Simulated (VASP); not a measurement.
# H22SO10 in VASP: further runs

H22SO10 is run at these levels: PBE+D3(BJ); tasks: single point.

Program: VASP 6.6.1. These are calculated values, not measurements. Logs are shortened: lines on timing, memory, paths and dates and some standing lists are left out, and cuts for length are marked.

## Step 1: The cell of the first run

The cell holds an amorphous packing of atoms, 33 atoms: a = 7.764 Å, b = 7.764 Å, c = 7.764 Å, α = 90.00°, β = 90.00°, γ = 90.00°.

## Step 2: Single point, PBE+D3(BJ)

Input file INCAR:

```
SYSTEM = H22SO10
  PREC = Accurate
  ENCUT = 520
  EDIFF = 1E-6
  ISMEAR = -1
  SIGMA = 0.02
  LREAL = Auto
  LASPH = .TRUE.
  NELM = 120
  ALGO = Normal
  ISIF = 2
  LWAVE = .FALSE.
  LCHARG = .FALSE.
  GGA = PE
  IVDW = 12
  NBANDS = 66
  GGA_COMPAT = .FALSE.
```

Input file KPOINTS:

```
Automatic mesh
0
G
  1 1 1
  0 0 0
```

Input file POSCAR:

```
H22SO10
1.0
    7.7639360000      0.0000000000      0.0000000000
    0.0000000000      7.7639360000      0.0000000000
    0.0000000000      0.0000000000      7.7639360000
O H S
10 22 1
Direct
    0.5053751087     -0.0001932010      0.9229468146
    0.8901026490      0.8076187130      0.9834831199
    0.9090878647      1.0177440927      0.3955467948
    1.0678346653      0.2304114820      0.6027741599
    0.0964459264      0.2970014178      0.1817248365
    0.8549658318      0.4697746092      0.0159970407
    0.3460229451      0.6575144360      0.4112991143
    0.4043181191      0.2227993636      0.5652416506
    0.1598287260      1.0270692597      0.9726252251
    0.5607722681      0.9400129007      0.3288409384
    0.4557868586     -0.1086562280      0.8870371935
    0.6265636399     -0.0351754574      0.9498275102
    0.9639311813      0.8042956562      0.8771066634
    0.8735002452      0.6854770570      1.0336252128
    0.9688513661      0.9710667373      0.3048711375
    0.8022219658      0.9704356141      0.3647634396
    1.0738367756      0.2910250677      0.4931261669
    0.9828391167      0.1326389089      0.6015763139
    0.1047020480      0.2026935822      0.1106139978
    0.0057058688      0.2757364306      0.2690387968
    0.9481144615      0.4044855599      0.0660876133
    0.8393680731      0.3905235695     -0.0777054319
    0.3859382664      0.6817675983      0.2922100337
    0.3532486615      0.5436289016      0.4120847982
    0.2891703383      0.1888088722      0.5935133932
    0.4525797225      0.2059908789      0.6777232579
    0.2604349134      1.0534089926      1.0442770265
    0.0765075858      0.9506904745      1.0318606439
    0.5045379045      0.9948304571      0.4271287141
    0.5392110393      1.0393310816      0.2464471629
    0.5954840431      0.6505978411      0.5894948129
    0.6240777873      0.4276825569      0.6688746533
    0.6060843366      0.5746569781      0.7408999765
```

Potentials or basis: VASP PAW PBE potentials, release 64 (O, H, S).

Run with:

```sh
$ cat potpaw_PBE.64/O/POTCAR potpaw_PBE.64/H/POTCAR potpaw_PBE.64/S/POTCAR > POTCAR
$ mpirun -np 1 vasp_gam > vasp.out
```

OUTCAR:

```text
SYSTEM = H22SO10
   PREC = Accurate
   ENCUT = 520
   EDIFF = 1E-6
   ISMEAR = -1
   LREAL = Auto
   LASPH = .TRUE.
   NELM = 120
   ISIF = 2
   GGA = PE
   IVDW = 12
 IVDW          = 12

 ion  position               nearest neighbor table
   1  0.505  1.000  0.923-  11 0.97  12 1.00
   2  0.890  0.808  0.983-  13 1.01  14 1.03
   3  0.909  0.018  0.396-  15 0.92  16 0.94
   4  0.068  0.230  0.603-  17 0.97  18 1.01
   5  0.096  0.297  0.182-  19 0.92  20 0.99
   6  0.855  0.470  0.016-  22 0.96  21 0.96
   7  0.346  0.658  0.411-  24 0.89  23 0.99
   8  0.404  0.223  0.565-  25 0.96  26 0.96
   9  0.160  0.027  0.973-  27 0.98  28 0.99
  10  0.561  0.940  0.329-  29 0.98  30 1.02
  11  0.456  0.891  0.887-   1 0.97
  12  0.627  0.965  0.950-   1 1.00
  13  0.964  0.804  0.877-   2 1.01
  14  0.874  0.685  0.034-   2 1.03
  15  0.969  0.971  0.305-   3 0.92
  16  0.802  0.970  0.365-   3 0.94
[... 14 lines left out ...]
  31  0.595  0.651  0.589-  33 1.32
  32  0.624  0.428  0.669-  33 1.28
  33  0.606  0.575  0.741-  32 1.28  31 1.32

  LATTYP: Found a simple cubic cell.
 ALAT       =     7.7639360000

  Lattice vectors:

 A1 = (   7.7639360000,   0.0000000000,   0.0000000000)
 A2 = (   0.0000000000,   7.7639360000,   0.0000000000)
 A3 = (   0.0000000000,   0.0000000000,   7.7639360000)

Analysis of symmetry for initial positions (statically):
=====================================================================
 Subroutine PRICEL returns:
 Original cell was already a primitive cell.

 Routine SETGRP: Setting up the symmetry group for a
 simple cubic supercell.

 Subroutine GETGRP returns: Found  1 space group operations
 (whereof  1 operations were pure point group operations)
 out of a pool of 48 trial point group operations.

The static configuration has the point symmetry C_1 .

Analysis of symmetry for dynamics (positions and initial velocities):
=====================================================================
 Subroutine PRICEL returns:
 Original cell was already a primitive cell.

 Routine SETGRP: Setting up the symmetry group for a
 simple cubic supercell.

 Subroutine GETGRP returns: Found  1 space group operations
 (whereof  1 operations were pure point group operations)
 out of a pool of 48 trial point group operations.

The dynamic configuration has the point symmetry C_1 .

 Subroutine INISYM returns: Found  1 space group operations
 (whereof  1 operations are pure point group operations),
 and found     1 'primitive' translations

----------------------------------------------------------------------------------------

                                     Primitive cell

  volume of cell :     468.0000

  direct lattice vectors                    reciprocal lattice vectors
     7.763936000  0.000000000  0.000000000     0.128800650  0.000000000  0.000000000
     0.000000000  7.763936000  0.000000000     0.000000000  0.128800650  0.000000000
     0.000000000  0.000000000  7.763936000     0.000000000  0.000000000  0.128800650

  length of vectors
     7.763936000  7.763936000  7.763936000     0.128800650  0.128800650  0.128800650

  position of ions in fractional coordinates (direct lattice)
     0.505375109  0.999806799  0.922946815
     0.890102649  0.807618713  0.983483120
     0.909087865  0.017744093  0.395546795
     0.067834665  0.230411482  0.602774160
     0.096445926  0.297001418  0.181724837
     0.854965832  0.469774609  0.015997041
[... 25 lines left out ...]
     0.624077787  0.427682557  0.668874653
     0.606084337  0.574656978  0.740899977

  ion indices of the primitive-cell ions
   primitive index   ion index
                 1           1
                 2           2
                 3           3
                 4           4
                 5           5
                 6           6
[... 25 lines left out ...]
                32          32
                33          33

----------------------------------------------------------------------------------------

 KPOINTS: Automatic mesh

Automatic generation of k-mesh.
 Grid dimensions read from file:
 generate k-points for:    1    1    1

 Generating k-lattice:

  Cartesian coordinates                     Fractional coordinates (reciprocal lattice)
     0.128800650  0.000000000  0.000000000     1.000000000  0.000000000  0.000000000
     0.000000000  0.128800650  0.000000000     0.000000000  1.000000000  0.000000000
     0.000000000  0.000000000  0.128800650     0.000000000  0.000000000  1.000000000

  Length of vectors
     0.128800650  0.128800650  0.128800650

  Shift w.r.t. Gamma in fractional coordinates (k-lattice)
     0.000000000  0.000000000  0.000000000

 Subroutine IBZKPT returns following result:
 ===========================================

 Found      1 irreducible k-points:

 Following reciprocal coordinates:
            Coordinates               Weight
  0.000000  0.000000  0.000000      1.000000
   k-points           NKPTS =      1   k-points in BZ     NKDIM =      1   number of bands    NBANDS=     66
   number of dos      NEDOS =    301   number of ions     NIONS =     33
   total plane-waves  NPLWV = 216000
   dimension x,y,z NGX =    60 NGY =   60 NGZ =   60
   dimension x,y,z NGXF=   120 NGYF=  120 NGZF=  120
   ions per type =              10  22   1
   NGX,Y,Z   is equivalent  to a cutoff of  12.85, 12.85, 12.85 a.u.
   NGXF,Y,Z  is equivalent  to a cutoff of  25.70, 25.70, 25.70 a.u.
 SYSTEM =  H22SO10
   PREC   = accura    normal or accurate (medium, high low for compatibility)
   ISTART =      0    job   : 0-new  1-cont  2-samecut
   ICHARG =      2    charge: 1-file 2-atom 10-const
   ISPIN  =      1    spin polarized calculation?
   LNONCOLLINEAR =      F non collinear calculations
   LSORBIT =      F    spin-orbit coupling
   LASPH  =      T    aspherical Exc in radial PAW
   ENCUT  =  520.0 eV  38.22 Ry    6.18 a.u.  14.44 14.44 14.44*2*pi/ulx,y,z
   NELM   =    120;   NELMIN=  2; NELMDL= -5     # of ELM steps
   EDIFF  = 0.1E-05   stopping-criterion for ELM
   LREAL  =      T    real-space projection
   EDIFFG = 0.1E-04   stopping-criterion for IOM
   NSW    =      0    number of steps for IOM
   IBRION =     -1    ionic relax: 0-MD 1-quasi-New 2-CG
   NFREE  =      0    steps in history (QN), initial steepest desc. (CG)
   ISIF   =      2    stress and relaxation
   ISYM   =      2    0-nonsym 1-usesym 2-fastsym
   POTIM  = 0.5000    time-step for ionic-motion
   TEBEG  =    0.0;   TEEND  =   0.0 temperature during run
   PSTRESS=    0.0 pullay stress
   NELECT =      88.0000    total number of electrons
   NUPDOWN=      -1.0000    fix difference up-down
   EMIN   =  10.00;   EMAX   =-10.00  energy-range for DOS
   EFERMI =   0.00;   METHOD = LEGACY
   ISMEAR =    -1;   SIGMA  =   0.02  broadening in eV -4-tet -1-fermi 0-gaus
   EFERMI_NEDOS =   21; number of points for ismear=-14 and -15
   IALGO  =     38    algorithm
   IMIX   =      4    mixing-type and parameters
     AMIX     =   0.40;   BMIX     =  1.00
     AMIX_MAG =   1.60;   BMIX_MAG =  1.00
  volume/ion in A,a.u.               =      14.18        95.70
  Fermi-wavevector in a.u.,A,eV,Ry     =   0.937894  1.772363 11.968300  0.879645
  Thomas-Fermi vector in A             =   2.065051
   LORBIT       =      0    0 simple, 1 ext, 2 COOP (PROOUT), +10 PAW based schemes
   GGA     = PE    functional components
   LHFCALC =     F    Hartree Fock is set to
   AEXX    =    0.0000 exact exchange contribution
   IVDW    =    12    specifies the selected vdW correction
   LEPSILON=     F    determine dielectric tensor
   LRPA    =     F    only Hartree local field effects (RPA)
 non-spin polarized calculation
  energy-cutoff  :      520.00
  volume of cell :      468.00
 maximum number of plane-waves:      6279
 NGX is ok and might be reduce to    60
   NGX = 29   NGY = 29   NGZ = 29

 number of electron      88.0000000 magnetization

 Free energy of the ion-electron system (eV)
  ---------------------------------------------------
  ext. energy  EPLUGINS =         0.00000000
  ---------------------------------------------------
  free energy    TOTEN  =      -154.48069357 eV

  energy without entropy =     -154.48069357  energy(sigma->0) =     -154.48069357

 E-fermi :  -2.7778     XC(G=0):  -5.6971

 val. band max:       -3.3247492425   @ k =   0.0000   0.0000   0.0000
 cond. band min:       0.0376686536   @ k =   0.0000   0.0000   0.0000
 fundamental gap:      3.3624178961
 Fermi energy:        -2.7777735902

 k-point     1 :       0.0000    0.0000    0.0000
  band No.  band energies     occupation
      1     -23.8857      2.00000
      2     -23.7366      2.00000
      3     -23.1588      2.00000
      4     -23.0394      2.00000
      5     -22.9485      2.00000
      6     -22.8768      2.00000
[... 48 lines left out ...]
     55       4.3263      0.00000
     56       4.4045      0.00000
 [bands above 56 left out]

------------------------ aborting loop because EDIFF is reached ----------------------------------------

 Edisp (eV)   -0.90063

 E8    (eV) :    -0.1946

  FORCE on cell =-STRESS in cart. coord.  units (eV):
  Direction    XX          YY          ZZ          XY          YZ          ZX
  --------------------------------------------------------------------------------------
  -------------------------------------------------------------------------------------
  Total       5.89931     8.41920     4.17461    -0.59604     4.49732     3.53547
  in kB      20.19603    28.82276    14.29158    -2.04053    15.39639    12.10351
  external pressure =       21.10 kB  Pullay stress =        0.00 kB

 VOLUME and BASIS-vectors are now :
 -----------------------------------------------------------------------------
  energy-cutoff  :      520.00
  volume of cell :      468.00
      direct lattice vectors                 reciprocal lattice vectors
     7.763936000  0.000000000  0.000000000     0.128800650  0.000000000  0.000000000
     0.000000000  7.763936000  0.000000000     0.000000000  0.128800650  0.000000000
     0.000000000  0.000000000  7.763936000     0.000000000  0.000000000  0.128800650

 POSITION                                       TOTAL-FORCE (eV/Angst)
 -----------------------------------------------------------------------------------
      3.92370      7.76244      7.16570         1.490061      0.030097      0.386748
      6.91070      6.27030      7.63570         0.519311     -0.049354      0.111128
      7.05810      0.13776      3.07100         0.028758      1.526606      2.033432
      0.52666      1.78890      4.67990        -0.443847     -0.427399      1.109881
      0.74880      2.30590      1.41090        -0.709243      3.439753      3.136420
      6.63790      3.64730      0.12420        -0.570352     -0.105600      0.105762
[... 25 lines left out ...]
      4.84530      3.32050      5.19310         0.113038     -1.849836     -0.880196
      4.70560      4.46160      5.75230        -0.022557      1.623906      1.513450
 -----------------------------------------------------------------------------------
    total drift:                               -0.003694      0.001019      0.014472

  FREE ENERGIE OF THE ION-ELECTRON SYSTEM (eV)
  ---------------------------------------------------
  free  energy   TOTEN  =      -155.3813230976 eV

  energy  without entropy=     -155.3813230976  energy(sigma->0) =     -155.38132310
```

It took 40 s on 1 thread of Intel Xeon Platinum 8559C (Emerald Rapids), shared host; peak memory 0.46 GiB.

What came out:

| Quantity | Value |
| --- | --- |
| Free energy | -155.3813 eV |
| Pressure | 2.1 GPa |
| Largest force | 6.229 eV/Å |
| Band gap on the k mesh | 3.36 eV |
| Dispersion energy per atom | -0.027 eV |

Forces in eV/Å, atoms in the order of the input:
```
O    1.490  0.030  0.387
O    0.519 -0.049  0.111
O    0.029  1.527  2.033
O   -0.444 -0.427  1.110
O   -0.709  3.440  3.136
O   -0.570 -0.106  0.106
O   -0.041  5.659 -1.465
O    1.320 -0.155 -0.673
O   -0.199  0.376  0.198
O   -0.296  1.825 -1.307
H   -0.385 -0.276 -0.180
H   -0.738  0.230 -0.210
H   -1.047 -0.667  1.183
H    0.408  1.013 -1.552
H    2.624 -1.222 -2.283
H   -3.068 -0.607  0.097
H   -0.432 -0.460  0.190
H    0.997  1.212 -0.916
H    0.050 -3.077 -2.254
H    0.512 -0.396 -0.722
H    1.365  0.010  1.339
H   -0.736  0.262 -1.171
H   -0.222  0.405  0.906
H    0.160 -6.197  0.602
H   -1.885 -0.131 -0.140
H    0.833 -0.054  0.747
H   -0.005 -0.692 -0.293
H    0.297 -0.103 -0.036
H   -0.158 -0.113  0.715
H    0.482 -1.449  0.504
H   -0.240  0.419 -0.795
H    0.113 -1.850 -0.880
S   -0.023  1.624  1.513
```

Levels at points of the mesh, in eV from the valence-band top:
```tsv
k point	band 42	band 43	band 44	band 45	band 46	band 47
(0.00, 0.00, 0.00)	-1.24	-1.07	0.00	3.36	5.44	5.72
```

Caveat: the k points lie up to 0.81 Å⁻¹ apart.

## Step 3: Single point, PBE+D3(BJ)

Input file INCAR:

```
PREC = Accurate
ENCUT = 520
EDIFF = 1E-6
ISMEAR = -1
SIGMA = 0.02
LREAL = Auto
LASPH = T
NELM = 120
ALGO = Normal
ISIF = 2
LWAVE = F
LCHARG = F
GGA = PE
IVDW = 12
NBANDS = 66
GGA_COMPAT = F
```

Input file KPOINTS:

```
regular mesh
0
Gamma
  1 1 1
```

Input file POSCAR:

```
H22SO10
1.0
    7.7639360000      0.0000000000      0.0000000000
    0.0000000000      7.7639360000      0.0000000000
    0.0000000000      0.0000000000      7.7639360000
O H S
10 22 1
Direct
    0.5337370117     -0.0424526941      0.9426275539
    0.8772741043      0.8217739044      0.9959896630
    0.8962979602      1.0125663066      0.3831175321
    1.0775333542      0.2047415126      0.6105408391
    0.0854334709      0.2577429798      0.1917970473
    0.8643940393      0.4594705572     -0.0065301929
    0.3502089662      0.6080549865      0.4223115698
    0.4191945941      0.2258390590      0.5674055015
    0.1773327343      1.0280739048      0.9618961310
    0.5263696146      0.9791296579      0.3498483244
    0.5882068064     -0.1379454957      0.8837785371
    0.6073079428      0.0413063683      1.0048897879
    0.7750965490      0.8416736047      0.9242734613
    0.8758959373      0.6877181883      1.0367937088
    0.9546446545      0.9026735924      0.3300001443
    0.7826571471      0.9899875527      0.3869944317
    0.9928340471      0.2728641761      0.6797454281
    0.9786144553      0.0993310609      0.5486778871
    0.1284142476      0.1532212527      0.1464720987
    0.0116178186      0.2170548547      0.2770115570
    0.9653351084      0.3911418126      0.0609484674
    0.8794508352      0.5081829629     -0.1211112508
    0.3271407698      0.6630528639      0.3117748523
    0.3084389155      0.4876650194      0.4262915099
    0.2926350758      0.2436393087      0.5823077367
    0.4539707695      0.1185609979      0.6271690029
    0.2568156152      1.0463635970      0.8734487250
    0.0653663297      0.9678080808      0.9392916170
    0.4405368617      1.0859826768      0.3807604803
    0.5325262856      0.9683876838      0.2299091595
    0.4680873207      0.5668645388      0.6811879954
    0.6035212037      0.4076154157      0.6894698771
    0.6338923968      0.5555816019      0.7583009443
```

Potentials or basis: VASP PAW PBE potentials, release 64 (O, H, S).

Run with:

```sh
$ cat potpaw_PBE.64/O/POTCAR potpaw_PBE.64/H/POTCAR potpaw_PBE.64/S/POTCAR > POTCAR
$ mpirun -np 1 vasp_gam > vasp.out
```

Run time: 42 s. Hardware: 1 thread of Intel Xeon Platinum 8559C (Emerald Rapids), shared host; peak memory 0.43 GiB.

It converged, with:

* Free energy: -153.9637 eV
* Pressure: -0.8 GPa
* Largest force: 6.541 eV/Å
* Band gap on the k mesh: 3.35 eV
* Dispersion energy per atom: -0.028 eV

Forces in eV/Å, atoms in the order of the input:
```
O   -0.832  1.188  0.385
O    0.277 -2.013  0.881
O    6.350 -1.353 -0.792
O   -3.614 -1.880 -0.629
O    0.515  2.766 -0.576
O    1.170 -0.701  2.218
O   -0.177 -0.452  0.553
O    0.258 -0.351 -0.063
O   -2.108 -0.617  2.450
O   -1.576  2.285  2.632
H    0.157  0.124  0.189
H    0.163 -0.988 -0.972
H    0.837 -0.456  0.518
H   -0.263  2.256 -1.156
H   -1.262  2.306  1.129
H   -5.476 -0.963  0.107
H    1.006 -0.472 -0.447
H    2.667  2.401  0.728
H    1.044 -1.389 -1.757
H   -1.716 -0.481  2.052
H   -1.064  0.879 -1.671
H    1.094 -0.562  0.157
H   -0.052 -0.534  0.138
H    0.125  0.923 -0.768
H    0.052 -0.670  0.329
H   -0.550  0.752 -0.146
H    0.667 -0.143 -1.683
H    1.234  0.217 -0.501
H    2.201 -2.128 -0.613
H   -0.339 -0.268 -2.055
H    1.168  1.017  0.400
H    0.399 -2.167 -0.497
S   -2.355  1.473 -0.541
```

Stress tensor (GPa, compression positive):
```
 0.14  0.31 -1.52
 0.31 -3.08  0.21
-1.52  0.21  0.55
```

Levels at points of the mesh, in eV from the valence-band top:
```csv
k point,band 40,band 41,band 42,band 43,band 44,band 45,band 46,band 47,band 48,band 49
"(0.00, 0.00, 0.00)",-1.18,-0.98,-0.93,-0.70,0.00,3.35,4.38,5.50,5.94,6.22
```

Caveat: the k points lie up to 0.81 Å⁻¹ apart.

(Part 1 of 2 ends here.)
